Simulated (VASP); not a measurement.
# Li (Pmmm) in VASP: notebook

Runs on Li. Level: PBE. Tasks: single point, relaxation of cell and atoms.

Everything below comes from runs of VASP 6.6.1. Logs are shortened: lines on timing, memory, paths and dates and some standing lists are left out, and cuts for length are marked.

### 1 The cell of the first run

It takes space group Pmmm (No. 47, orthorhombic). The conventional cell has a = 2.432 Å, b = 2.696 Å, c = 4.941 Å, α = 90.00°, β = 90.00°, γ = 90.00°. Li (site symmetry mmm) has 4 Li at 2.43 to 2.70 Å within 3.2 Å.

The cell was generated, and may not be a known phase.

### 2 Single point, PBE

File INCAR:

```
  PREC = Accurate
  ENCUT = 520
  EDIFF = 1E-7
  ISMEAR = 0
  SIGMA = 0.1
  LREAL = False
  LASPH = True
  NELM = 80
  ALGO = Fast
  ISIF = 2
  LWAVE = False
  LCHARG = False
  GGA = PE
  NBANDS = 8
```

File KPOINTS:

```
Automatic mesh
0
Gamma
  8 6 4
```

File POSCAR:

```
Li
1.0
    2.4321731100      0.0000000000      0.0000000000
    0.0000000000      2.6960775000      0.0000000000
    0.0000000000      0.0000000000      4.9406467200
Li
1
Direct
    0.0000000000      0.0000000000      0.5000000000
```

Potentials or basis: VASP PAW PBE potentials, release 64 (Li_sv).

Launch:

```
$ cat potpaw_PBE.64/Li_sv/POTCAR > POTCAR
$ mpirun -np 1 vasp_std > vasp.out
```

OUTCAR:

```text
PREC = Accurate
   ENCUT = 520
   EDIFF = 1E-7
   ISMEAR = 0
   LREAL = False
   LASPH = True
   NELM = 80
   ISIF = 2
   GGA = PE

 ion  position               nearest neighbor table
   1  0.000  0.000  0.500-

  LATTYP: Found a simple orthorhombic cell.
 ALAT       =     2.4321731100
 B/A-ratio  =     1.1085055948
 C/A-ratio  =     2.0313713278

  Lattice vectors:

 A1 = (   2.4321731100,   0.0000000000,   0.0000000000)
 A2 = (   0.0000000000,   2.6960775000,   0.0000000000)
 A3 = (   0.0000000000,   0.0000000000,   4.9406467200)

Analysis of symmetry for initial positions (statically):
=====================================================================
 Subroutine PRICEL returns:
 Original cell was already a primitive cell.

 Routine SETGRP: Setting up the symmetry group for a
 simple orthorhombic supercell.

 Subroutine GETGRP returns: Found  8 space group operations
 (whereof  8 operations were pure point group operations)
 out of a pool of  8 trial point group operations.

The static configuration has the point symmetry D_2h.

Analysis of symmetry for dynamics (positions and initial velocities):
=====================================================================
 Subroutine PRICEL returns:
 Original cell was already a primitive cell.

 Routine SETGRP: Setting up the symmetry group for a
 simple orthorhombic supercell.

 Subroutine GETGRP returns: Found  8 space group operations
 (whereof  8 operations were pure point group operations)
 out of a pool of  8 trial point group operations.

The dynamic configuration has the point symmetry D_2h.

 Subroutine INISYM returns: Found  8 space group operations
 (whereof  8 operations are pure point group operations),
 and found     1 'primitive' translations

----------------------------------------------------------------------------------------

                                     Primitive cell

  volume of cell :      32.3974

  direct lattice vectors                    reciprocal lattice vectors
     2.432173110  0.000000000  0.000000000     0.411154944  0.000000000  0.000000000
     0.000000000  2.696077500  0.000000000     0.000000000  0.370909219  0.000000000
     0.000000000  0.000000000  4.940646720     0.000000000  0.000000000  0.202402652

  length of vectors
     2.432173110  2.696077500  4.940646720     0.411154944  0.370909219  0.202402652

  position of ions in fractional coordinates (direct lattice)
     0.000000000  0.000000000  0.500000000

  ion indices of the primitive-cell ions
   primitive index   ion index
                 1           1

----------------------------------------------------------------------------------------

 KPOINTS: Automatic mesh

Automatic generation of k-mesh.
 Grid dimensions read from file:
 generate k-points for:    8    6    4

 Generating k-lattice:

  Cartesian coordinates                     Fractional coordinates (reciprocal lattice)
     0.051394368  0.000000000  0.000000000     0.125000000  0.000000000  0.000000000
     0.000000000  0.061818203  0.000000000     0.000000000  0.166666667  0.000000000
     0.000000000  0.000000000  0.050600663     0.000000000  0.000000000  0.250000000

  Length of vectors
     0.051394368  0.061818203  0.050600663

  Shift w.r.t. Gamma in fractional coordinates (k-lattice)
     0.000000000  0.000000000  0.000000000

 Subroutine IBZKPT returns following result:
 ===========================================

 Found     60 irreducible k-points:

 Following reciprocal coordinates:
            Coordinates               Weight
  0.000000  0.000000  0.000000      1.000000
  0.125000  0.000000  0.000000      2.000000
  0.250000  0.000000  0.000000      2.000000
  0.375000  0.000000  0.000000      2.000000
  0.500000  0.000000  0.000000      1.000000
  0.000000  0.166667  0.000000      2.000000
[... 16 lines left out ...]
  0.250000  0.000000  0.250000      4.000000
  0.375000  0.000000  0.250000      4.000000
 [... further k-points ...]
   k-points           NKPTS =     60   k-points in BZ     NKDIM =     60   number of bands    NBANDS=      8
   number of dos      NEDOS =    301   number of ions     NIONS =      1
   total plane-waves  NPLWV =  14400
   dimension x,y,z NGX =    18 NGY =   20 NGZ =   40
   dimension x,y,z NGXF=    36 NGYF=   40 NGZF=   80
   ions per type =               1
   NGX,Y,Z   is equivalent  to a cutoff of  12.30, 12.33, 13.46 a.u.
   NGXF,Y,Z  is equivalent  to a cutoff of  24.61, 24.66, 26.92 a.u.
 SYSTEM =  unknown system
   PREC   = accura    normal or accurate (medium, high low for compatibility)
   ISTART =      0    job   : 0-new  1-cont  2-samecut
   ICHARG =      2    charge: 1-file 2-atom 10-const
   ISPIN  =      1    spin polarized calculation?
   LNONCOLLINEAR =      F non collinear calculations
   LSORBIT =      F    spin-orbit coupling
   LASPH  =      T    aspherical Exc in radial PAW
   ENCUT  =  520.0 eV  38.22 Ry    6.18 a.u.   4.52  5.01  9.19*2*pi/ulx,y,z
   NELM   =     80;   NELMIN=  2; NELMDL= -5     # of ELM steps
   EDIFF  = 0.1E-06   stopping-criterion for ELM
   LREAL  =      F    real-space projection
   EDIFFG = 0.1E-05   stopping-criterion for IOM
   NSW    =      0    number of steps for IOM
   IBRION =     -1    ionic relax: 0-MD 1-quasi-New 2-CG
   NFREE  =      0    steps in history (QN), initial steepest desc. (CG)
   ISIF   =      2    stress and relaxation
   ISYM   =      2    0-nonsym 1-usesym 2-fastsym
   POTIM  = 0.5000    time-step for ionic-motion
   TEBEG  =    0.0;   TEEND  =   0.0 temperature during run
   PSTRESS=    0.0 pullay stress
   NELECT =       3.0000    total number of electrons
   NUPDOWN=      -1.0000    fix difference up-down
   EMIN   =  10.00;   EMAX   =-10.00  energy-range for DOS
   EFERMI =   0.00;   METHOD = LEGACY
   ISMEAR =     0;   SIGMA  =   0.10  broadening in eV -4-tet -1-fermi 0-gaus
   EFERMI_NEDOS =   21; number of points for ismear=-14 and -15
   IALGO  =     68    algorithm
   IMIX   =      4    mixing-type and parameters
     AMIX     =   0.40;   BMIX     =  1.00
     AMIX_MAG =   1.60;   BMIX_MAG =  1.00
  volume/ion in A,a.u.               =      32.40       218.63
  Fermi-wavevector in a.u.,A,eV,Ry     =   0.740648  1.399621  7.463599  0.548559
  Thomas-Fermi vector in A             =   1.835100
   LORBIT       =      0    0 simple, 1 ext, 2 COOP (PROOUT), +10 PAW based schemes
   GGA     = PE    functional components
   LHFCALC =     F    Hartree Fock is set to
   AEXX    =    0.0000 exact exchange contribution
   IVDW    =     0    specifies the selected vdW correction
   LEPSILON=     F    determine dielectric tensor
   LRPA    =     F    only Hartree local field effects (RPA)
 non-spin polarized calculation
 RMM-DIIS sequential band-by-band and
 Gauss-broadening in eV      SIGMA  =   0.10
  energy-cutoff  :      520.00
  volume of cell :       32.40
 maximum number of plane-waves:       892
   NGX =  9   NGY = 11   NGZ = 19

 number of electron       2.9999998 magnetization

 Free energy of the ion-electron system (eV)
  ---------------------------------------------------
  ext. energy  EPLUGINS =         0.00000000
  ---------------------------------------------------
  free energy    TOTEN  =        -1.28160456 eV

  energy without entropy =       -1.28016789  energy(sigma->0) =       -1.28088622

 E-fermi :  -0.7270     XC(G=0):  -5.6792

 val. band max:       -0.8017621193   @ k =   0.3750   0.0000   0.2500
 cond. band min:      -0.6928694397   @ k =   0.0000   0.5000   0.2500
 fundamental gap:      0.1088926796
 Fermi energy:        -0.7269589710

 k-point     1 :       0.0000    0.0000    0.0000
  band No.  band energies     occupation
      1     -47.8968      2.00000
      2      -3.3706      2.00000
      3       0.9182      0.00000
      4       3.6581      0.00000
      5      11.9872      0.00000
      6      15.9889      0.00000
      7      15.9926      0.00000
      8      17.9556      0.00000

 k-point     2 :       0.1250    0.0000    0.0000
  band No.  band energies     occupation
      1     -47.8874      2.00000
      2      -3.0771      2.00000
      3       1.3093      0.00000
      4       3.9304      0.00000
      5      12.3466      0.00000
      6      12.3914      0.00000
      7      17.4051      0.00000
      8      18.0255      0.00000

 k-point     3 :       0.2500    0.0000    0.0000
  band No.  band energies     occupation
      1     -47.8648      2.00000
      2      -2.2307      2.00000
      3       2.4781      0.00000
      4       4.6169      0.00000
      5       9.0062      0.00000
      6      13.3948      0.00000
      7      15.0757      0.00000
      8      16.0994      0.00000

 k-point     4 :       0.3750    0.0000    0.0000
  band No.  band energies     occupation
      1     -47.8420      2.00000
      2      -0.9933      1.99983
      3       4.3932      0.00000
      4       4.5438      0.00000
      5       7.6704      0.00000
      6      10.9348      0.00000
      7      12.6660      0.00000
      8      14.9589      0.00000

 k-point     5 :       0.5000    0.0000    0.0000
  band No.  band energies     occupation
      1     -47.8326      2.00000
      2      -0.1516      0.00000
      3       3.6034      0.00000
      4       6.3783      0.00000
      5       8.1821      0.00000
      6       8.5954      0.00000
      7      10.6015      0.00000
      8      16.0487      0.00000

 k-point     6 :       0.0000    0.1667    0.0000
  band No.  band energies     occupation
      1     -47.8906      2.00000
      2      -2.9616      2.00000
      3       1.4765      0.00000
      4       3.9499      0.00000
      5       8.8259      0.00000
      6      15.1461      0.00000
      7      16.4309      0.00000
      8      16.4439      0.00000

 k-point     7 :       0.1250    0.1667    0.0000
  band No.  band energies     occupation
      1     -47.8814      2.00000
      2      -2.6612      2.00000
      3       1.8674      0.00000
      4       4.2734      0.00000
      5       8.7395      0.00000
      6      13.8808      0.00000
      7      15.5006      0.00000
      8      16.9941      0.00000
[... 133 lines left out ...]
 k-point    20 :       0.5000    0.5000    0.0000
  band No.  band energies     occupation
      1     -47.8110      2.00000
      2       3.6036      0.00000
      3       4.4426      0.00000
      4       6.6764      0.00000
      5       9.8130      0.00000
      6      10.0996      0.00000
      7      12.8587      0.00000
      8      13.2311      0.00000

 k-point    21 :       0.0000    0.0000    0.2500
  band No.  band energies     occupation
      1     -47.8967      2.00000
      2      -3.0846      2.00000
      3      -0.3677      0.00000
      4       5.6501      0.00000
      5      12.0456      0.00000
      6      13.8863      0.00000
      7      16.0346      0.00000
      8      16.4047      0.00000

 k-point    22 :       0.1250    0.0000    0.2500
  band No.  band energies     occupation
      1     -47.8874      2.00000
      2      -2.7975      2.00000
      3       0.0002      0.00000
      4       5.9527      0.00000
      5      12.3768      0.00000
      6      12.4041      0.00000
      7      14.2978      0.00000
      8      18.4819      0.00000

 k-point    23 :       0.2500    0.0000    0.2500
  band No.  band energies     occupation
      1     -47.8647      2.00000
      2      -1.9763      2.00000
      3       1.1005      0.00000
      4       6.6082      0.00000
      5       9.1932      0.00000
      6      13.4489      0.00000
      7      13.6110      0.00000
      8      15.5394      0.00000

 k-point    24 :       0.3750    0.0000    0.2500
  band No.  band energies     occupation
      1     -47.8420      2.00000
      2      -0.8018      1.70989
      3       2.8713      0.00000
      4       5.5307      0.00000
      5       8.6241      0.00000
      6      10.1267      0.00000
      7      14.6756      0.00000
      8      15.0039      0.00000

 [... further k-points ...]

------------------------ aborting loop because EDIFF is reached ----------------------------------------

  FORCE on cell =-STRESS in cart. coord.  units (eV):
  Direction    XX          YY          ZZ          XY          YZ          ZX
  --------------------------------------------------------------------------------------
  -------------------------------------------------------------------------------------
  Total        1.1499135      0.3904400     -0.3392734      0.0000000      0.0000000      0.0000000
  in kB       56.8676255     19.3087513    -16.7783699      0.0000000      0.0000000      0.0000000
  external PRESSURE =      19.7993356 kB  Pullay stress =       0.0000000 kB

 VOLUME and BASIS-vectors are now :
 -----------------------------------------------------------------------------
  energy-cutoff  :      520.00
  volume of cell :       32.40
      direct lattice vectors                 reciprocal lattice vectors
     2.432173110  0.000000000  0.000000000     0.411154944  0.000000000  0.000000000
     0.000000000  2.696077500  0.000000000     0.000000000  0.370909219  0.000000000
     0.000000000  0.000000000  4.940646720     0.000000000  0.000000000  0.202402652

 POSITION                                       TOTAL-FORCE (eV/Angst)
 -----------------------------------------------------------------------------------
      0.00000      0.00000      2.47032         0.000000      0.000000      0.000000
 -----------------------------------------------------------------------------------
    total drift:                                0.000000      0.000000      0.000000

  FREE ENERGIE OF THE ION-ELECTRON SYSTEM (eV)
  ---------------------------------------------------
  free  energy   TOTEN  =        -1.2816045602 eV

  energy  without entropy=       -1.2801678892  energy(sigma->0) =       -1.28088622
```

It took 10 s on 1 thread of Intel Xeon Platinum 8559C (Emerald Rapids), shared host; peak memory 0.13 GiB.

Results:

* Free energy: -1.2816 eV
* Band gap on the k mesh: zero (an odd number of electrons rules out a gap without spin polarisation)

Caveat: the k points lie up to 0.39 Å⁻¹ apart, too coarse for converged energies and pressures of a metal; the cutoff is under 1.25 times the usual one of these potentials, so pressure, stress and relaxed cells hold a basis-set (Pulay) error.

### 3 Relaxation of cell and atoms, PBE

File INCAR:

```
PREC = Accurate
ENCUT = 600
EDIFF = 1E-6
ISMEAR = 0
SIGMA = 0.1
LREAL = F
LASPH = T
NELM = 80
ALGO = Normal
ISIF = 3
LWAVE = F
LCHARG = F
GGA = PE
IBRION = 2
NSW = 90
EDIFFG = -0.04
```

KPOINTS is that of step 2.

POSCAR is that of step 2.

Potentials or basis: VASP PAW PBE potentials, release 64 (Li_sv).

Launch:

```
$ cat potpaw_PBE.64/Li_sv/POTCAR > POTCAR
$ mpirun -np 1 vasp_std > vasp.out
```

Run time: 58 s. Hardware: 1 thread of Intel Xeon Platinum 8559C (Emerald Rapids), shared host; peak memory 0.14 GiB.

It converged, with:

```
Free energy                           : -1.7875 eV
Relaxed volume                        : 20.48 Å³/atom
Relaxed cell                          : a = 2.749 Å, b = 2.718 Å, c = 2.741 Å, α = 90.00°, β = 90.00°, γ = 90.00°
Space group after relaxing (to 0.1 Å) : Pm-3m (No. 221)
Energy gained by relaxing             : 505.9 meV/atom
Ionic steps                           : 17
Pressure after relaxing               : -0.1 GPa
Band gap on the k mesh                : zero (an odd number of electrons rules out a gap without spin polarisation)
```

Stress tensor (GPa, compression positive):
```
-0.08  0.00  0.00
 0.00 -0.03  0.00
 0.00  0.00 -0.27
```

The path:
```
step  energy change (eV)  largest force (eV/Å)  pressure (GPa)  volume (Å³)
   1              0.0000                0.0000            1.97        32.40
   2             -0.0623                0.0000            1.01        34.26
   3             -0.1208                0.0000           -0.56        38.01
   4             -0.1232                0.0000           -0.85        38.83
   5             -0.1445                0.0000           -1.09        37.69
   6             -0.2306                0.0000           -1.80        34.09
   7             -0.4337                0.0000           -2.31        25.96
   8             -0.4169                0.0000           -2.72        28.36
   9             -0.4357                0.0000           -2.55        26.87
  10             -0.4524                0.0000           -2.06        25.13
  11             -0.4575                0.0000           -1.49        23.64
  12             -0.4771                0.0000           -1.22        22.87
  13             -0.5026                0.0000           -0.59        21.31
  14             -0.4650                0.0000            1.59        18.27
  15             -0.5056                0.0000           -0.25        20.69
  16             -0.5057                0.0000           -0.21        20.60
  17             -0.5059                0.0000           -0.13        20.48
```

Final structure:
```
CELL_PARAMETERS angstrom
2.74864 0.00000 0.00000
0.00000 2.71846 0.00000
0.00000 0.00000 2.74128
ATOMIC_POSITIONS crystal
Li 0.00000 0.00000 0.50000
```

Levels at points of the mesh, in eV from the Fermi level:
| k point | band 1 | band 2 | band 3 | band 4 |
| --- | --- | --- | --- | --- |
| (0.00, 0.00, 0.00) | -46.86 | -3.55 | 11.69 | 11.79 |
| (0.50, 0.00, 0.00) | -46.84 | -0.79 | 1.88 | 14.66 |
| (0.00, 0.50, 0.00) | -46.84 | -0.73 | 2.01 | 14.69 |
| (0.50, 0.50, 0.00) | -46.82 | 3.06 | 3.15 | 5.63 |
| (0.00, 0.00, 0.50) | -46.84 | -0.78 | 1.91 | 14.60 |
| (0.50, 0.00, 0.50) | -46.82 | 3.03 | 3.05 | 5.57 |
| (0.00, 0.50, 0.50) | -46.82 | 3.10 | 3.16 | 5.64 |
| (0.50, 0.50, 0.50) | -46.80 | 6.53 | 6.61 | 6.63 |

Caveat: the k points lie up to 0.57 Å⁻¹ apart in the final cell, too coarse for converged energies and pressures of a metal; the cutoff is under 1.25 times the usual one of these potentials, so pressure, stress and relaxed cells hold a basis-set (Pulay) error; the volume moved by over 15 % at a fixed basis, so the end points are rough.

The gap in the log of VASP goes by the Fermi energy; the results here count the filled bands.